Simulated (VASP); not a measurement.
AgCl, 2 atoms in the cell. It takes space group Fm-3m (No. 225, cubic). Conventional cell: a = 5.324 Å, b = 5.324 Å, c = 5.324 Å, α = 90.00°, β = 90.00°, γ = 90.00°. Ag (site symmetry m-3m) has 6 Cl at 2.66 Å within 3.5 Å. Within 3.5 Å of Cl (site symmetry m-3m) lie 6 Ag at 2.66 Å.  This cell differs from its parent crystal: strain -0.040 along x and y, -0.040 along z.

| Quantity | Value |
| --- | --- |
| Program | VASP 6.6.1 |
| Task | single point |
| Functional | r2SCAN |
| Potentials or basis | VASP PAW PBE potentials, release 64 (Ag, Cl) |
| Cutoff | 550 eV |
| k mesh | 8 × 8 × 8 |
| Occupations | gaussian, width 0.05 eV |
| Spin | no spin polarisation |
| Dipole correction | no |
| Further INCAR settings | ALGO = Normal; EDIFF = 1e-06; NBANDS = 16 |

Potentials or basis: VASP PAW PBE potentials, release 64 (Ag, Cl).

Run with:

```bash
$ cat potpaw_PBE.64/Ag/POTCAR potpaw_PBE.64/Cl/POTCAR > POTCAR
$ cp INCAR.step1 INCAR
$ mpirun -np 1 vasp_std > vasp.out
$ cp INCAR.step2 INCAR
$ mpirun -np 1 vasp_std > vasp.out
```

Hardware: 1 thread of Intel(R) Xeon(R) 6975P-C (Granite Rapids), on a shared host.

Problem. How long does it take, and how much memory?

Solution. It took 47 s on 1 thread of Intel(R) Xeon(R) 6975P-C (Granite Rapids), with other jobs on the host, peak memory 0.17 GiB. Counts: k points 29.
